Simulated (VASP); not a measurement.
A run of VASP 6.6.1:

INCAR

```
SYSTEM = AgI
PREC = Accurate ; ENCUT = 500
EDIFF = 1E-7 ; ISMEAR = -1
SIGMA = 0.05 ; LREAL = .FALSE.
LASPH = .TRUE. ; NELM = 120
ALGO = Normal ; ISIF = 3
LWAVE = .FALSE. ; LCHARG = .FALSE.
GGA = PS ; IBRION = 2
NSW = 80 ; EDIFFG = -0.02
PSTRESS = 100.0 ; GGA_COMPAT = .FALSE.
NELMIN = 4
```

KPOINTS

```
Automatic mesh
0
G
  7 7 4
  0 0 0
```

Contents of POSCAR:

```
AgI
1.0
    4.5900000000      0.0000000000      0.0000000000
   -2.2950000000      3.9750566034      0.0000000000
    0.0000000000      0.0000000000      7.5200000000
I Ag
2 2
Direct
    0.3333333333      0.6666666667      0.5000000000
    0.6666666667      0.3333333333      0.0000000000
    0.3333333333      0.6666666667      0.1300000000
    0.6666666667      0.3333333333      0.6300000000
```

Potentials or basis: VASP PAW PBE potentials, release 64 (I, Ag).

The run is started by

```bash
$ cat potpaw_PBE.64/I/POTCAR potpaw_PBE.64/Ag/POTCAR > POTCAR
$ mpirun -np 1 vasp_std > vasp.out
```

Hardware: 1 thread of AMD EPYC 7R43 64-Core Processor (Zen 3) (shared host).

Estimate the wall time of this run.

Wall time 35 min on 1 thread of AMD EPYC 7R43 64-Core Processor (Zen 3) (shared host), peak memory 0.32 GiB. Counts: scf iterations 316, k points 24, ion steps 39.
